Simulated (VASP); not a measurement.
Write the native input for VASP 6.6.1 that does the following.

```yaml
Task: relaxation of cell and atoms
Functional: PBE
Potentials_or_basis: VASP PAW PBE potentials, release 64 (Al, N)
Cutoff: 600 eV
k_mesh: 8 × 14 × 6
Occupations: gaussian, width 0.1 eV
Spin: no spin polarisation
Dipole_correction: no
Further_INCAR_settings: ALGO = Normal; EDIFF = 1e-07; IBRION = 2; EDIFFG = -0.01; NSW = 100; ISIF = 3
```

The structure of Al3N2 lies in POSCAR:

```
Al3N2
1.0
    5.2637502438      0.0000000000      0.0000000000
    0.0000000000      2.7811990403      0.0000000000
   -0.7665201454      0.0000000000      7.9007604876
Al N
6 4
Direct
    0.7536847355      0.2500000000      0.9710817116
    0.2463152645      0.7500000000      0.0289182884
    0.4061499214      0.7500000000      0.7116897771
    0.8998664152      0.7500000000      0.6317480689
    0.5938500786      0.2500000000      0.2883102229
    0.1001335848      0.2500000000      0.3682519311
    0.3182755558      0.7500000000      0.2775443712
    0.8276002520      0.7500000000      0.3850605638
    0.1723997480      0.2500000000      0.6149394362
    0.6817244442      0.2500000000      0.7224556288
```

The input as run:

INCAR

```
SYSTEM = Al3N2
  PREC = Accurate
  ENCUT = 600
  EDIFF = 1E-7
  ISMEAR = 0
  SIGMA = 0.1
  LREAL = .FALSE.
  LASPH = .TRUE.
  NELM = 120
  ALGO = Normal
  ISIF = 3
  LWAVE = .FALSE.
  LCHARG = .FALSE.
  GGA = PE
  IBRION = 2
  NSW = 100
  EDIFFG = -0.01
  GGA_COMPAT = .FALSE.
  NELMIN = 4
```

KPOINTS

```
regular mesh
0
G
  8 14 6
  0 0 0
```

Potentials or basis: VASP PAW PBE potentials, release 64 (Al, N).

The run is started by

```console
$ cat potpaw_PBE.64/Al/POTCAR potpaw_PBE.64/N/POTCAR > POTCAR
$ mpirun -np 1 vasp_std > vasp.out
```

Results of the run:

```
Relaxed volume                        : 11.54 Å³/atom
Relaxed cell                          : a = 5.269 Å, b = 2.780 Å, c = 7.910 Å, α = 90.00°, β = 95.38°, γ = 90.00°
Space group after relaxing (to 0.1 Å) : P2_1/m (No. 11)
Energy gained by relaxing             : 1.1 meV/atom
Ionic steps                           : 10
Pressure after relaxing               : 0.0 GPa
Largest force after relaxing          : 0.008 eV/Å
Band gap on the k mesh                : zero (bands 19 and 20 overlap by 2.57 eV)
```

Run time: 100 min on 1 thread of Intel Xeon 8259CL, with other jobs on the host, peak memory 0.66 GiB.
